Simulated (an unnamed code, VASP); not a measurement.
## ZrTaN in VASP and in the unnamed code

The input INCAR:

```
SYSTEM = ZrTaN
ALGO     = Normal         ! electronic algorithm
EDIFF    = 1E-6           ! SCF threshold, eV
ENCUT    = 600            ! plane-wave cutoff, eV
GGA      = PE             ! functional
GGA_COMPAT= .FALSE.      
ISIF     = 2              ! what is computed and relaxed
ISMEAR   = 0              ! smearing method
ISPIN    = 2              ! spin polarisation
LASPH    = .TRUE.         ! aspherical terms in the spheres
LCHARG   = .FALSE.        ! write CHGCAR
LMAXMIX  = 4              ! l up to which the mixer works
LORBIT   = 11             ! projections on sites
LREAL    = .FALSE.        ! projectors in reciprocal space
LWAVE    = .FALSE.        ! write WAVECAR
MAGMOM   = 0 0 1 1 0 0    ! initial moments
NBANDS   = 41             ! bands
NELM     = 200            ! most SCF steps
PREC     = Accurate       ! precision mode
SIGMA    = 0.1            ! smearing width, eV
```

File KPOINTS:

```
k-points
0
G
  4 4 4
  0 0 0
```

POSCAR

```
ZrTaN
1.0
    3.9344116400      0.0000000000      0.0000000000
    0.0000000000      3.9344116400      0.0000000000
    0.0000000000      0.0000000000      6.5868926700
Zr Ta N
2 2 2
Direct
    0.0000000000      0.0000000000      0.0000000000
    0.5000000000      0.5000000000      0.0000000000
    0.0000000000      0.5000000000      0.1680000000
    0.5000000000      0.0000000000      0.8320000000
    0.0000000000      0.5000000000      0.7369999900
    0.5000000000      0.0000000000      0.2630000100
```

Input for the unnamed code:

```yaml
crystal:
  lattice:
    - [3.93441164, 0.0, 0.0]
    - [0.0, 3.93441164, 0.0]
    - [0.0, 0.0, 6.58689267]
  atoms:
    - { symbol: Zr, position: [0.0, 0.0, 0.0] }
    - { symbol: Zr, position: [0.5, 0.5, 0.0] }
    - { symbol: Ta, position: [0.0, 0.5, 0.168], spin: 1.0 }
    - { symbol: Ta, position: [0.5, 0.0, 0.832], spin: 1.0 }
    - { symbol: "N", position: [0.0, 0.5, 0.73699999] }
    - { symbol: "N", position: [0.5, 0.0, 0.26300001] }
basis:
  ecutwfc: 420
kpoints:
  mp_grid: { grid: [4, 4, 4] }
hamiltonian:
  xc: pbe
scf:
  occupations: { method: gaussian, width: 0.1 }
  lower_state_search: "off"
output:
  forces: true
  stress: true
  eigenvalues: true
  populations: true
magnetization:
  spin_polarized: true
```

Change from the starting cell: species swapped into the CaMnSn type (P4/nmm, No. 129).

Alike in both runs: task single point; functional PBE; k mesh 4 × 4 × 4; occupations gaussian, width 0.1 eV; collinear spin.

|  | VASP | unnamed code |
| --- | --- | --- |
| version | VASP 6.6.1 | unnamed code |
| potentials or method | VASP PAW PBE potentials, release 64 (Zr_sv, Ta_pv, N) | scalar-relativistic, plane waves, PAW |
| plane-wave cutoff (eV) | 600 | 420 |
| valence electrons in the cell | 56 | 60 |

VASP gave:

- gap on the k mesh at the Fermi level (eV): none
- rms of the force components (eV/Å): 4.121
- net moment per atom (μB): 0.00

**Question.** What did the unnamed code give for the same quantities?

**Answer.** gap on the k mesh at the Fermi level (eV): none; rms of the force components (eV/Å): 4.013; net moment per atom (μB): 0.00.

Atom by atom the forces differ by 0.110 eV/Å (rms over components). A gap of «none» marks a metal or a gap that the smearing closes. VASP's potentials hold 56 valence electrons a cell and the unnamed code's 60, so a difference there can come from the potentials and not from the codes. The unnamed code's warnings: seeded moment not kept.

The k mesh is coarse, so the values compare programs but aren't converged. Neither program's run includes spin-orbit coupling.

Run times:

|  | VASP | unnamed code |
| --- | --- | --- |
| wall time | not given | 27 s |
| run on | 1 core | 1 thread |
| processor | virtual AMD Turin | Arm Neoverse V1 |
| launch command | `mpirun -np 1 vasp_std > vasp.out` | `dft run input.yaml --threads 1 --pin off --max-ram 2560MiB --backend cpu --events-out ev --progress --plain --runs-dir out` |

Each time is that of a single run on a shared host, so it is rough. A run may also have computed things that aren't shown. The unnamed code was a development build. These times show the scale of the cost.
